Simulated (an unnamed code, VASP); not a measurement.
C: VASP beside the unnamed code

```xyz
8
Lattice="2.5221 0.0000 0.0000 -1.2610 2.1842 0.0000 0.0000 0.0000 8.2371" Properties=species:S:1:pos:R:3 pbc="T T T"
C     0.0000    0.0000    0.7722
C     0.0000    0.0000    4.8908
C     0.0000    0.0000    3.3463
C     0.0000    0.0000    7.4649
C     0.0000    1.4247    1.2759
C     1.2610    0.7281    5.4056
C     0.0000    1.4561    2.8315
C     1.2610    0.7281    6.9501
```

Alike in both runs: task single point; functional PBE; k mesh 12 × 12 × 4; occupations gaussian, width 0.05 eV; no spin polarisation.

|  | VASP | unnamed code |
| --- | --- | --- |
| version | VASP 6.6.1 | unnamed code |
| potentials or method | VASP PAW PBE potentials, release 64 (C) | scalar-relativistic, plane waves, PAW |
| plane-wave cutoff (eV) | 600 | 500 |
| valence electrons in the cell | 32 | 32 |

```tsv
	VASP	unnamed code	unnamed code less VASP
gap on the k mesh at the Fermi level (eV)	4.32	4.33	+0.010
pressure (GPa)	2.3	2.4	+0.03
traceless stress, the component that is largest in VASP (GPa)	7.95	7.94	-0.007
rms of the force components (eV/Å)	0.383	0.381	-0.0020
```

Atom by atom the forces differ by 0.002 eV/Å (rms over components).

How long it took:

|  | VASP | unnamed code |
| --- | --- | --- |
| wall time | not given | 8.9 s |
| run on | 1 core | 2 threads |
| processor | virtual AMD Turin | Arm Neoverse V2 |
| launch command | `mpirun -np 1 vasp_std > vasp.out` | `dft run input.yaml --threads 2 --pin off --max-ram 5120MiB --backend cpu --events-out ev --progress --plain --runs-dir out` |

Each run was timed once on a shared host, so it is rough. A run may also have computed things that aren't shown. The unnamed code was a development build. These times show the scale of the cost.
